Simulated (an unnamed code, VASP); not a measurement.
## Two plane-wave programs on Co2WCl6

```
W Co Cl
1.0
     0.00000    4.58795    4.58795
     4.58795    0.00000    4.58795
     4.58795    4.58795    0.00000
W Co Cl
1 2 6
Direct
  0.00000 0.00000 0.00000
  0.25000 0.25000 0.25000
  0.75000 0.75000 0.75000
  0.23700 0.76300 0.76300
  0.76300 0.23700 0.76300
  0.76300 0.23700 0.23700
  0.23700 0.76300 0.23700
  0.76300 0.76300 0.23700
  0.23700 0.23700 0.76300
```

Alike in both runs: task single point; functional PBEsol; k mesh 4 × 4 × 4; occupations methfessel-paxton of order 1, width 0.05 eV; no spin polarisation.

```csv
,VASP,unnamed code
version,VASP 6.6.1,unnamed code
potentials or method,"VASP PAW PBE potentials, release 64 (W_sv, Co, Cl)",PAW plane waves
plane-wave cutoff (eV),540,420
valence electrons in the cell,74,90
```

VASP gave:

| Quantity | Value |
| --- | --- |
| gap on the k mesh at the Fermi level (eV) | none |
| pressure (GPa) | 9.2 |
| rms of the force components (eV/Å) | 1.680 |

Which values does the unnamed code return?

gap on the k mesh at the Fermi level (eV): none; pressure (GPa): 9.2; rms of the force components (eV/Å): 1.674.

VASP's potentials were made for PBE, not for PBEsol. Atom by atom the forces differ by 0.006 eV/Å (rms over components). A gap of «none» marks a metal or a gap that the smearing closes. With one functional, cell and mesh, what is left measures potentials, basis and numerics. VASP's potentials hold 74 valence electrons a cell and the unnamed code's 90, so a difference there can come from the potentials and not from the codes.

Spin-orbit coupling is off throughout.

Cost of the runs:

- unnamed code: 6.3 s of wall time on 1 thread of an Arm Neoverse V1, started by `dft run input.yaml --threads 1 --pin off --max-ram 2560MiB --backend cpu --events-out ev --progress --plain --runs-dir out`.

Each run was timed once on a host shared with other jobs, which can slow it. A run may also have computed things that aren't shown. The unnamed code was a development build.
